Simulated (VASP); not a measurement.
# Ge16H6N in VASP: notebook, part 2 of 2

VASP 6.6.1. Earlier steps stand in the parts before.

### 3 Single point, PBEsol, collinear spin, ferromagnetic start

INCAR reads:

```
ALGO     = Normal         # electronic algorithm
EDIFF    = 1E-7           # SCF threshold, eV
ENCUT    = 520            # plane-wave cutoff, eV
GGA      = PS             # functional
ISIF     = 2              # what is computed and relaxed
ISMEAR   = -1             # smearing method
ISPIN    = 2              # spin polarisation
LASPH    = True           # aspherical terms in the spheres
LCHARG   = False          # write CHGCAR
LORBIT   = 11             # projections on sites
LREAL    = Auto         
LWAVE    = False          # write WAVECAR
MAGMOM   = 0 0 0 0 0 0 0 0 0 0 0 0 0 0 0 0 0 0 0 0 0 0 1 # initial moments
NBANDS   = 138            # bands
NELM     = 150            # most SCF steps
PREC     = Accurate       # precision mode
SIGMA    = 0.05           # smearing width, eV
```

KPOINTS reads:

```
k-points
0
Gamma
  1 1 1
```

POSCAR reads:

```
Ge16H6N
1.0
    8.0044490000      0.0000000000      0.0000000000
    4.0022240000      6.9320560000      0.0000000000
    0.0000000000      0.0000000000     19.6347530000
H Ge N
6 16 1
Direct
    0.1666682242      0.1666605117      0.0509301034
    0.6666651634      0.1666605117      0.0509301034
    0.1666615317      0.6666708982      0.0509301034
    0.6666584709      0.6666708982      0.0509301034
    2.1810442921     -0.0974602629     -0.1368186297
    1.7283380307      0.3359897843     -0.0118310630
    0.1666682242      0.1666605117      0.1298717636
    0.6666651634      0.1666605117      0.1298717636
    0.1666615317      0.6666708982      0.1298717636
    0.6666584709      0.6666708982      0.1298717636
   -0.1756232347      0.3409522370      0.1569462066
    0.3889344673      0.3694430628      0.1607863363
   -0.1729287918      0.8338363106      0.1631036561
    0.3244226532      0.8360290223      0.1626045410
   -0.1862219587      0.3547288135      0.2864869245
    0.3544703370      0.3373025261      0.2892320571
   -0.2283370745      0.8940060496      0.2811647287
    0.3555108154      0.8200020311      0.2862169949
    0.0200970430     -0.0377954246      0.3574682096
    0.5125537151     -0.0085977378      0.3649905858
    0.0076408689      0.4899123723      0.3682653915
    0.4963544911      0.5007605247      0.3633251714
    1.1169648590      0.7158049502      0.3664930239
```

Potentials or basis: VASP PAW PBE potentials, release 64 (H, Ge_d, N).

Run with:

```console
cat potpaw_PBE.64/H/POTCAR potpaw_PBE.64/Ge_d/POTCAR potpaw_PBE.64/N/POTCAR > POTCAR
mpirun -np 1 vasp_gam > vasp.out
```

OUTCAR:

```text
EDIFF = 1E-7
   ENCUT = 520
   GGA = PS
   ISIF = 2
   ISMEAR = -1
   ISPIN = 2
   LASPH = True
   LORBIT = 11
   LREAL = Auto
   NELM = 150
   PREC = Accurate

 ion  position               nearest neighbor table
   1  0.167  0.167  0.051-   7 1.55
   2  0.667  0.167  0.051-   8 1.55
   3  0.167  0.667  0.051-   9 1.55
   4  0.667  0.667  0.051-  10 1.55
   5  0.181  0.903  0.863-
   6  0.728  0.336  0.988-
   7  0.167  0.167  0.130-   1 1.55  14 2.38  11 2.43
   8  0.667  0.167  0.130-   2 1.55  12 2.08  11 2.36  13 2.40
   9  0.167  0.667  0.130-   3 1.55  12 2.23  14 2.36  13 2.44
  10  0.667  0.667  0.130-   4 1.55  11 2.32  13 2.36  14 2.46
  11  0.824  0.341  0.157-  10 2.32   8 2.36   7 2.43  15 2.55
  12  0.389  0.369  0.161-   8 2.08   9 2.23  16 2.56
  13  0.827  0.834  0.163-  10 2.36  17 2.36   8 2.40   9 2.44
  14  0.324  0.836  0.163-   9 2.36   7 2.38  18 2.44  10 2.46
  15  0.814  0.355  0.286-  11 2.55  22 2.67  21 2.80
  16  0.354  0.337  0.289-  12 2.56  22 2.57  20 2.82  21 2.87
  17  0.772  0.894  0.281-  13 2.36  20 2.45  19 2.75
  18  0.356  0.820  0.286-  14 2.44  22 2.69  19 2.72  20 2.75
  19  0.020  0.962  0.357-  23 1.73  18 2.72  17 2.75
  20  0.513  0.991  0.365-  17 2.45  18 2.75  16 2.82
  21  0.008  0.490  0.368-  15 2.80  16 2.87
  22  0.496  0.501  0.363-  16 2.57  15 2.67  18 2.69
  23  0.117  0.716  0.366-  19 1.73

  LATTYP: Found a hexagonal cell.
 ALAT       =     8.0044485965
 C/A-ratio  =     2.4529800852

  Lattice vectors:

 A1 = (  -4.0022240000,  -6.9320560000,   0.0000000000)
 A2 = (   8.0044490000,   0.0000000000,   0.0000000000)
 A3 = (   0.0000000000,   0.0000000000,  19.6347530000)

Analysis of symmetry for initial positions (statically):
=====================================================================
 Subroutine PRICEL returns:
 Original cell was already a primitive cell.

 Routine SETGRP: Setting up the symmetry group for a
 hexagonal supercell.

 Subroutine GETGRP returns: Found  1 space group operations
 (whereof  1 operations were pure point group operations)
 out of a pool of 24 trial point group operations.

The static configuration has the point symmetry C_1 .

Analysis of symmetry for dynamics (positions and initial velocities):
=====================================================================
 Subroutine PRICEL returns:
 Original cell was already a primitive cell.

 Routine SETGRP: Setting up the symmetry group for a
 hexagonal supercell.

 Subroutine GETGRP returns: Found  1 space group operations
 (whereof  1 operations were pure point group operations)
 out of a pool of 24 trial point group operations.

The dynamic configuration has the point symmetry C_1 .

Analysis of structural, dynamic, and magnetic symmetry:
=====================================================================
 Subroutine PRICEL returns:
 Original cell was already a primitive cell.

 Routine SETGRP: Setting up the symmetry group for a
[... 127 lines left out ...]
   NSW    =      0    number of steps for IOM
   IBRION =     -1    ionic relax: 0-MD 1-quasi-New 2-CG
   NFREE  =      0    steps in history (QN), initial steepest desc. (CG)
   ISIF   =      2    stress and relaxation
   ISYM   =      2    0-nonsym 1-usesym 2-fastsym
   POTIM  = 0.5000    time-step for ionic-motion
   TEBEG  =    0.0;   TEEND  =   0.0 temperature during run
   PSTRESS=    0.0 pullay stress
   NELECT =     235.0000    total number of electrons
   NUPDOWN=      -1.0000    fix difference up-down
   EMIN   =  10.00;   EMAX   =-10.00  energy-range for DOS
   EFERMI =   0.00;   METHOD = LEGACY
   ISMEAR =    -1;   SIGMA  =   0.05  broadening in eV -4-tet -1-fermi 0-gaus
   EFERMI_NEDOS =   21; number of points for ismear=-14 and -15
   IALGO  =     38    algorithm
   IMIX   =      4    mixing-type and parameters
     AMIX     =   0.40;   BMIX     =  1.00
     AMIX_MAG =   1.60;   BMIX_MAG =  1.00
  volume/ion in A,a.u.               =      47.37       319.66
  Fermi-wavevector in a.u.,A,eV,Ry     =   0.981803  1.855339 13.115168  0.963938
  Thomas-Fermi vector in A             =   2.112838
   LORBIT       =     11    0 simple, 1 ext, 2 COOP (PROOUT), +10 PAW based schemes
   GGA     = PS    functional components
   LHFCALC =     F    Hartree Fock is set to
   AEXX    =    0.0000 exact exchange contribution
   IVDW    =     0    specifies the selected vdW correction
   LEPSILON=     F    determine dielectric tensor
   LRPA    =     F    only Hartree local field effects (RPA)
 spin polarized calculation
  energy-cutoff  :      520.00
  volume of cell :     1089.48
 maximum number of plane-waves:     14704
 NGX is ok and might be reduce to    60

 number of electron     235.0000070 magnetization       0.1263781

 Free energy of the ion-electron system (eV)
  ---------------------------------------------------
  ext. energy  EPLUGINS =         0.00000000
  ---------------------------------------------------
  free energy    TOTEN  =       -82.36977633 eV

  energy without entropy =      -82.19239426  energy(sigma->0) =      -82.28108530

 E-fermi :  -1.6312     XC(G=0):  -4.6943

 val. band max:       -1.6366530336   @ k =   0.0000   0.0000   0.0000
 cond. band min:      -1.5248808787   @ k =   0.0000   0.0000   0.0000
 fundamental gap:      0.1117721550
 Fermi energy:        -1.6311860180

 spin component 1

 k-point     1 :       0.0000    0.0000    0.0000
  band No.  band energies     occupation
      1     -26.8694      1.00000
      2     -26.8243      1.00000
      3     -26.8069      1.00000
      4     -26.7486      1.00000
      5     -26.7076      1.00000
      6     -26.6865      1.00000
[... 121 lines left out ...]
    128      -0.0847      0.00000
    129       0.0662      0.00000
 Fermi energy:        -1.6311860180

 spin component 2

 k-point     1 :       0.0000    0.0000    0.0000
  band No.  band energies     occupation
      1     -26.8706      1.00000
      2     -26.8208      1.00000
      3     -26.8036      1.00000
      4     -26.7462      1.00000
      5     -26.7084      1.00000
      6     -26.6851      1.00000
[... 121 lines left out ...]
    128      -0.0769      0.00000
    129       0.0940      0.00000
 [bands above 129 left out]

------------------------ aborting loop because EDIFF is reached ----------------------------------------

  FORCE on cell =-STRESS in cart. coord.  units (eV):
  Direction    XX          YY          ZZ          XY          YZ          ZX
  --------------------------------------------------------------------------------------
  -------------------------------------------------------------------------------------
  Total        7.6235938     17.9554617     -1.4976129     -4.7604058      1.8689936     -2.4854003
  in kB       11.2111815     26.4051241     -2.2023747     -7.0006057      2.7485235     -3.6550051
  external PRESSURE =      11.8046436 kB  Pullay stress =       0.0000000 kB

 VOLUME and BASIS-vectors are now :
 -----------------------------------------------------------------------------
  energy-cutoff  :      520.00
  volume of cell :     1089.48
      direct lattice vectors                 reciprocal lattice vectors
     8.004449000  0.000000000  0.000000000     0.124930523 -0.072128664  0.000000000
     4.002224000  6.932056000  0.000000000     0.000000000  0.144257346  0.000000000
     0.000000000  0.000000000 19.634753000     0.000000000  0.000000000  0.050930103

 POSITION                                       TOTAL-FORCE (eV/Angst)
 -----------------------------------------------------------------------------------
      2.00110      1.15530      1.00000         0.109099      0.031649     -0.118746
      6.00330      1.15530      1.00000         0.260353      0.139892     -0.494976
      4.00220      4.62140      1.00000        -0.079765     -0.018454     -0.028314
      8.00440      4.62140      1.00000         0.023849     -0.122165     -0.192830
      5.06133      6.25646     16.94835        -0.008094      0.012294      0.039918
      7.17465      2.32910     19.40245        -0.100303     -0.005114      0.572358
[... 15 lines left out ...]
      5.97720      3.47130      7.13380        -0.753688      0.974202      0.228912
      3.80105      4.96200      7.19600        -1.344651     -2.681751     -0.453345
 -----------------------------------------------------------------------------------
    total drift:                                0.003117     -0.002179      0.002977

  FREE ENERGIE OF THE ION-ELECTRON SYSTEM (eV)
  ---------------------------------------------------
  free  energy   TOTEN  =       -82.3697763318 eV

  energy  without entropy=      -82.1923942650  energy(sigma->0) =      -82.28108530

 total charge

# of ion       s       p       d       tot
------------------------------------------
    1        0.519   0.014   0.000   0.533
    2        0.505   0.015   0.000   0.520
    3        0.520   0.013   0.000   0.533
    4        0.511   0.014   0.000   0.525
    5        0.363   0.000   0.000   0.363
    6        0.371   0.000   0.000   0.372
[... 15 lines left out ...]
   22        1.272   0.900   9.997  12.169
   23        1.308   2.241   0.000   3.548
--------------------------------------------------
tot         22.844  21.202 160.419 204.465

 magnetization (x)

# of ion       s       p       d       tot
------------------------------------------
    1        0.000  -0.000   0.000   0.000
    2       -0.001  -0.000   0.000  -0.001
    3       -0.000  -0.000   0.000  -0.000
    4       -0.000   0.000   0.000  -0.000
    5        0.000   0.000   0.000   0.000
    6       -0.000  -0.000   0.000  -0.000
[... 15 lines left out ...]
   22        0.000   0.002   0.000   0.002
   23        0.000   0.009   0.000   0.009
--------------------------------------------------
tot         -0.008   0.074   0.003   0.068
```

Wall time 25 min (1 thread of Intel Xeon Platinum 8488C (Sapphire Rapids), shared host); peak memory 1.5 GiB.

What came out:

```
Free energy                                           : -82.3698 eV
Largest force                                         : 5.362 eV/Å
Net moment                                            : 0.13 μB per cell
Site moments                                          : H +0.00, -0.00 (each value once); Ge -0.01, -0.00, +0.00, +0.01, +0.02 (each value once); N +0.01 μB
Valence electrons inside the program's atomic spheres : H 0.53, 0.52, 0.36, 0.37 (each value once); Ge 12.43, 12.72, 12.60, 12.57, 12.48, 12.59, 12.53, 12.15, 12.20, 12.26, 12.25, 12.17, 12.05 (each value once); N 3.55
```

Forces on the atoms (eV/Å):
```
H    0.109  0.032 -0.119
H    0.260  0.140 -0.495
H   -0.080 -0.018 -0.028
H    0.024 -0.122 -0.193
H   -0.008  0.012  0.040
H   -0.100 -0.005  0.572
Ge   0.528  0.572 -0.626
Ge   3.225 -2.871 -2.251
Ge  -0.519  1.594 -0.995
Ge  -1.158  0.394 -0.951
Ge   0.561 -0.705  1.493
Ge  -4.137  0.889  3.293
Ge   0.398 -0.297  0.327
Ge   0.910  0.077  1.038
Ge   0.037 -0.014 -0.940
Ge   0.232 -0.176 -0.337
Ge   0.141 -0.073  0.479
Ge   0.211 -0.217  0.278
Ge   0.065  1.191 -0.292
Ge  -0.248  0.202 -0.266
Ge   1.646  1.104  0.196
Ge  -0.754  0.974  0.229
N   -1.345 -2.682 -0.453
```

Caveat: the k points lie up to 0.91 Å⁻¹ apart, too coarse for converged energies, forces and pressures; there is no dipole correction, which matters where the two faces differ; the PAW data sets were made with another functional, which shifts forces and pressure a little.
